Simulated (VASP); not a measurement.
# Ti3Cd (Pm-3m) in VASP: single point with LDA

Aim: the single point of Ti3Cd with LDA.

All numbers are computed with VASP 6.6.1; they aren't measurements. Logs are shortened: lines on timing, memory, paths and dates and some standing lists are left out, and cuts for length are marked.

## Step 1: The cell of the first run

It takes space group Pm-3m (No. 221, cubic). Conventional cell: a = 4.151 Å, b = 4.151 Å, c = 4.151 Å, α = 90.00°, β = 90.00°, γ = 90.00°. Within 3.9 Å of Ti (site symmetry 4/mmm) lie 8 Ti at 2.94 Å and 4 Cd at 2.94 Å. Cd (site symmetry m-3m) has 12 Ti at 2.94 Å within 3.9 Å.

## Step 2: Single point, LDA

The input, INCAR:

```
ALGO = Normal
EDIFF = 1E-6
ENCUT = 500
GGA_COMPAT = F
ISIF = 2
ISMEAR = 0
LASPH = T
LCHARG = F
LREAL = F
LWAVE = F
NBANDS = 32
NELM = 120
PREC = Accurate
SIGMA = 0.05
```

The input, KPOINTS:

```
k-points
0
Gamma
  11 11 11
```

The input, POSCAR:

```
Ti3Cd
1.0
    4.1510090000      0.0000000000      0.0000000000
    0.0000000000      4.1510090000      0.0000000000
    0.0000000000      0.0000000000      4.1510090000
Ti Cd
3 1
Direct
    0.0000000000      0.5000000000      0.5000000000
    0.5000000000      0.0000000000      0.5000000000
    0.5000000000      0.5000000000      0.0000000000
    0.0000000000      0.0000000000      0.0000000000
```

Potentials or basis: VASP PAW LDA potentials, release 64 (Ti_sv, Cd).

On the command line:

```console
$ cat potpaw_LDA.64/Ti_sv/POTCAR potpaw_LDA.64/Cd/POTCAR > POTCAR
$ mpirun -np 1 vasp_std > vasp.out
```

OUTCAR:

```text
EDIFF = 1E-6
   ENCUT = 500
   ISIF = 2
   ISMEAR = 0
   LASPH = T
   LREAL = F
   NELM = 120
   PREC = Accurate

 ion  position               nearest neighbor table
   1  0.000  0.500  0.500-   4 2.94   4 2.94   4 2.94   4 2.94
   2  0.500  0.000  0.500-   4 2.94   4 2.94   4 2.94   4 2.94
   3  0.500  0.500  0.000-   4 2.94   4 2.94   4 2.94   4 2.94
   4  0.000  0.000  0.000-   1 2.94   2 2.94   3 2.94   1 2.94   2 2.94   1 2.94   3 2.94   1 2.94
                             2 2.94   3 2.94   2 2.94   3 2.94

  LATTYP: Found a simple cubic cell.
 ALAT       =     4.1510090000

  Lattice vectors:

 A1 = (   4.1510090000,   0.0000000000,   0.0000000000)
 A2 = (   0.0000000000,   4.1510090000,   0.0000000000)
 A3 = (   0.0000000000,   0.0000000000,   4.1510090000)

Analysis of symmetry for initial positions (statically):
=====================================================================
 Subroutine PRICEL returns:
 Original cell was already a primitive cell.

 Routine SETGRP: Setting up the symmetry group for a
 simple cubic supercell.

 Subroutine GETGRP returns: Found 48 space group operations
 (whereof 48 operations were pure point group operations)
 out of a pool of 48 trial point group operations.

The static configuration has the point symmetry O_h .

Analysis of symmetry for dynamics (positions and initial velocities):
=====================================================================
 Subroutine PRICEL returns:
 Original cell was already a primitive cell.

 Routine SETGRP: Setting up the symmetry group for a
 simple cubic supercell.

 Subroutine GETGRP returns: Found 48 space group operations
 (whereof 48 operations were pure point group operations)
 out of a pool of 48 trial point group operations.

The dynamic configuration has the point symmetry O_h .

 Subroutine INISYM returns: Found 48 space group operations
 (whereof 48 operations are pure point group operations),
 and found     1 'primitive' translations

----------------------------------------------------------------------------------------

                                     Primitive cell

  volume of cell :      71.5255

  direct lattice vectors                    reciprocal lattice vectors
     4.151009000  0.000000000  0.000000000     0.240905284  0.000000000  0.000000000
     0.000000000  4.151009000  0.000000000     0.000000000  0.240905284  0.000000000
     0.000000000  0.000000000  4.151009000     0.000000000  0.000000000  0.240905284

  length of vectors
     4.151009000  4.151009000  4.151009000     0.240905284  0.240905284  0.240905284

  position of ions in fractional coordinates (direct lattice)
     0.000000000  0.500000000  0.500000000
     0.500000000  0.000000000  0.500000000
     0.500000000  0.500000000  0.000000000
     0.000000000  0.000000000  0.000000000

  ion indices of the primitive-cell ions
   primitive index   ion index
                 1           1
                 2           2
                 3           3
                 4           4

----------------------------------------------------------------------------------------

 KPOINTS: k-points

Automatic generation of k-mesh.
 Grid dimensions read from file:
 generate k-points for:   11   11   11

 Generating k-lattice:

  Cartesian coordinates                     Fractional coordinates (reciprocal lattice)
     0.021900480  0.000000000  0.000000000     0.090909091  0.000000000  0.000000000
     0.000000000  0.021900480  0.000000000     0.000000000  0.090909091  0.000000000
     0.000000000  0.000000000  0.021900480     0.000000000  0.000000000  0.090909091

  Length of vectors
     0.021900480  0.021900480  0.021900480

  Shift w.r.t. Gamma in fractional coordinates (k-lattice)
     0.000000000  0.000000000  0.000000000

 Subroutine IBZKPT returns following result:
 ===========================================

 Found     56 irreducible k-points:

 Following reciprocal coordinates:
            Coordinates               Weight
  0.000000  0.000000  0.000000      1.000000
  0.090909  0.000000  0.000000      6.000000
  0.181818  0.000000  0.000000      6.000000
  0.272727  0.000000  0.000000      6.000000
  0.363636  0.000000  0.000000      6.000000
  0.454545  0.000000  0.000000      6.000000
[... 16 lines left out ...]
  0.181818  0.090909  0.090909     24.000000
  0.272727  0.090909  0.090909     24.000000
 [... further k-points ...]
   k-points           NKPTS =     56   k-points in BZ     NKDIM =     56   number of bands    NBANDS=     32
   number of dos      NEDOS =    301   number of ions     NIONS =      4
   total plane-waves  NPLWV =  27000
   dimension x,y,z NGX =    30 NGY =   30 NGZ =   30
   dimension x,y,z NGXF=    60 NGYF=   60 NGZF=   60
   ions per type =               3   1
   NGX,Y,Z   is equivalent  to a cutoff of  12.01, 12.01, 12.01 a.u.
   NGXF,Y,Z  is equivalent  to a cutoff of  24.03, 24.03, 24.03 a.u.
 SYSTEM =  unknown system
   PREC   = accura    normal or accurate (medium, high low for compatibility)
   ISTART =      0    job   : 0-new  1-cont  2-samecut
   ICHARG =      2    charge: 1-file 2-atom 10-const
   ISPIN  =      1    spin polarized calculation?
   LNONCOLLINEAR =      F non collinear calculations
   LSORBIT =      F    spin-orbit coupling
   LASPH  =      T    aspherical Exc in radial PAW
   ENCUT  =  500.0 eV  36.75 Ry    6.06 a.u.   7.57  7.57  7.57*2*pi/ulx,y,z
   NELM   =    120;   NELMIN=  2; NELMDL= -5     # of ELM steps
   EDIFF  = 0.1E-05   stopping-criterion for ELM
   LREAL  =      F    real-space projection
   EDIFFG = 0.1E-04   stopping-criterion for IOM
   NSW    =      0    number of steps for IOM
   IBRION =     -1    ionic relax: 0-MD 1-quasi-New 2-CG
   NFREE  =      0    steps in history (QN), initial steepest desc. (CG)
   ISIF   =      2    stress and relaxation
   ISYM   =      2    0-nonsym 1-usesym 2-fastsym
   POTIM  = 0.5000    time-step for ionic-motion
   TEBEG  =    0.0;   TEEND  =   0.0 temperature during run
   PSTRESS=    0.0 pullay stress
   NELECT =      48.0000    total number of electrons
   NUPDOWN=      -1.0000    fix difference up-down
   EMIN   =  10.00;   EMAX   =-10.00  energy-range for DOS
   EFERMI =   0.00;   METHOD = LEGACY
   ISMEAR =     0;   SIGMA  =   0.05  broadening in eV -4-tet -1-fermi 0-gaus
   EFERMI_NEDOS =   21; number of points for ismear=-14 and -15
   IALGO  =     38    algorithm
   IMIX   =      4    mixing-type and parameters
     AMIX     =   0.40;   BMIX     =  1.00
     AMIX_MAG =   1.60;   BMIX_MAG =  1.00
  volume/ion in A,a.u.               =      17.88       120.67
  Fermi-wavevector in a.u.,A,eV,Ry     =   1.433293  2.708531 27.950830  2.054328
  Thomas-Fermi vector in A             =   2.552827
   LORBIT       =      0    0 simple, 1 ext, 2 COOP (PROOUT), +10 PAW based schemes
   GGA     = CA    functional components
   LHFCALC =     F    Hartree Fock is set to
   AEXX    =    0.0000 exact exchange contribution
   IVDW    =     0    specifies the selected vdW correction
   LEPSILON=     F    determine dielectric tensor
   LRPA    =     F    only Hartree local field effects (RPA)
 non-spin polarized calculation
 Gauss-broadening in eV      SIGMA  =   0.05
  energy-cutoff  :      500.00
  volume of cell :       71.53
 maximum number of plane-waves:      1839
   NGX = 15   NGY = 15   NGZ = 15

 number of electron      48.0000014 magnetization

 Free energy of the ion-electron system (eV)
  ---------------------------------------------------
  ext. energy  EPLUGINS =         0.00000000
  ---------------------------------------------------
  free energy    TOTEN  =       -27.07559188 eV

  energy without entropy =      -27.06816730  energy(sigma->0) =      -27.07187959

 E-fermi :   6.5562     XC(G=0): -11.8343

 val. band max:        6.5522719220   @ k =   0.2727   0.2727   0.0909
 cond. band min:       6.5608799354   @ k =   0.4545   0.3636   0.0909
 fundamental gap:      0.0086080134
 Fermi energy:         6.5562247817

 k-point     1 :       0.0000    0.0000    0.0000
  band No.  band energies     occupation
      1     -49.4823      2.00000
      2     -49.3683      2.00000
      3     -49.3683      2.00000
      4     -26.2657      2.00000
      5     -26.2657      2.00000
      6     -26.2657      2.00000
[... 24 lines left out ...]
     31       9.3935      0.00000
     32       9.3935      0.00000

 k-point     2 :       0.0909    0.0000    0.0000
  band No.  band energies     occupation
      1     -49.4803      2.00000
      2     -49.3704      2.00000
      3     -49.3683      2.00000
      4     -26.2610      2.00000
      5     -26.2610      2.00000
      6     -26.2589      2.00000
[... 24 lines left out ...]
     31       9.3327      0.00000
     32       9.3889      0.00000

 k-point     3 :       0.1818    0.0000    0.0000
  band No.  band energies     occupation
      1     -49.4743      2.00000
      2     -49.3763      2.00000
      3     -49.3682      2.00000
      4     -26.2473      2.00000
      5     -26.2473      2.00000
      6     -26.2391      2.00000
[... 24 lines left out ...]
     31       9.1346      0.00000
     32       9.3621      0.00000

 k-point     4 :       0.2727    0.0000    0.0000
  band No.  band energies     occupation
      1     -49.4652      2.00000
      2     -49.3853      2.00000
      3     -49.3681      2.00000
      4     -26.2272      2.00000
      5     -26.2272      2.00000
      6     -26.2086      2.00000
[... 24 lines left out ...]
     31       8.8529      0.00000
     32       9.1985      0.00000

 k-point     5 :       0.3636    0.0000    0.0000
  band No.  band energies     occupation
      1     -49.4545      2.00000
      2     -49.3959      2.00000
      3     -49.3680      2.00000
      4     -26.2048      2.00000
      5     -26.2048      2.00000
      6     -26.1725      2.00000
[... 584 lines left out ...]
     31       8.7321      0.00000
     32       8.7881      0.00000

 k-point    22 :       0.0909    0.0909    0.0909
  band No.  band energies     occupation
      1     -49.4762      2.00000
      2     -49.3713      2.00000
      3     -49.3713      2.00000
      4     -26.2686      2.00000
      5     -26.2409      2.00000
      6     -26.2409      2.00000
[... 24 lines left out ...]
     31       9.2769      0.00000
     32       9.2769      0.00000

 k-point    23 :       0.1818    0.0909    0.0909
  band No.  band energies     occupation
      1     -49.4705      2.00000
      2     -49.3770      2.00000
      3     -49.3712      2.00000
      4     -26.2648      2.00000
      5     -26.2285      2.00000
      6     -26.2148      2.00000
[... 24 lines left out ...]
     31       9.2634      0.00000
     32       9.3358      0.00000

 k-point    24 :       0.2727    0.0909    0.0909
  band No.  band energies     occupation
      1     -49.4617      2.00000
      2     -49.3857      2.00000
      3     -49.3711      2.00000
      4     -26.2501      2.00000
      5     -26.2096      2.00000
      6     -26.1864      2.00000
[... 24 lines left out ...]
     31       9.1445      0.00000
     32       9.1585      0.00000

 [... further k-points ...]

------------------------ aborting loop because EDIFF is reached ----------------------------------------

  FORCE on cell =-STRESS in cart. coord.  units (eV):
  Direction    XX          YY          ZZ          XY          YZ          ZX
  --------------------------------------------------------------------------------------
  -------------------------------------------------------------------------------------
  Total       -3.7826589     -3.7826589     -3.7826589     -0.0000000     -0.0000000      0.0000000
  in kB      -84.7318585    -84.7318585    -84.7318585     -0.0000000     -0.0000000      0.0000000
  external PRESSURE =     -84.7318585 kB  Pullay stress =       0.0000000 kB

 VOLUME and BASIS-vectors are now :
 -----------------------------------------------------------------------------
  energy-cutoff  :      500.00
  volume of cell :       71.53
      direct lattice vectors                 reciprocal lattice vectors
     4.151009000  0.000000000  0.000000000     0.240905284  0.000000000  0.000000000
     0.000000000  4.151009000  0.000000000     0.000000000  0.240905284  0.000000000
     0.000000000  0.000000000  4.151009000     0.000000000  0.000000000  0.240905284

 POSITION                                       TOTAL-FORCE (eV/Angst)
 -----------------------------------------------------------------------------------
      0.00000      2.07550      2.07550         0.000000      0.000000      0.000000
      2.07550      0.00000      2.07550         0.000000      0.000000      0.000000
      2.07550      2.07550      0.00000         0.000000      0.000000      0.000000
      0.00000      0.00000      0.00000         0.000000      0.000000      0.000000
 -----------------------------------------------------------------------------------
    total drift:                                0.000000      0.000000     -0.000000

  FREE ENERGIE OF THE ION-ELECTRON SYSTEM (eV)
  ---------------------------------------------------
  free  energy   TOTEN  =       -27.0755918758 eV

  energy  without entropy=      -27.0681672977  energy(sigma->0) =      -27.07187959
```

Wall time 1.8 min (1 thread of Intel Xeon 8481C, shared host); peak memory 0.22 GiB.

What came out:

```yaml
Free_energy: -27.0756 eV
Pressure: -8.5 GPa
Band_gap_on_the_k_mesh: zero (bands 24 and 25 overlap by 0.41 eV)
```

Levels at points of the mesh, in eV from the Fermi level:
```csv
k point,band 20,band 21,band 22,band 23,band 24,band 25,band 26,band 27,band 28,band 29
"(0.00, 0.00, 0.00)",-0.74,-0.74,-0.69,-0.69,-0.69,1.82,1.82,1.82,1.95,1.95
```

Caveat: the cell stands under tension.
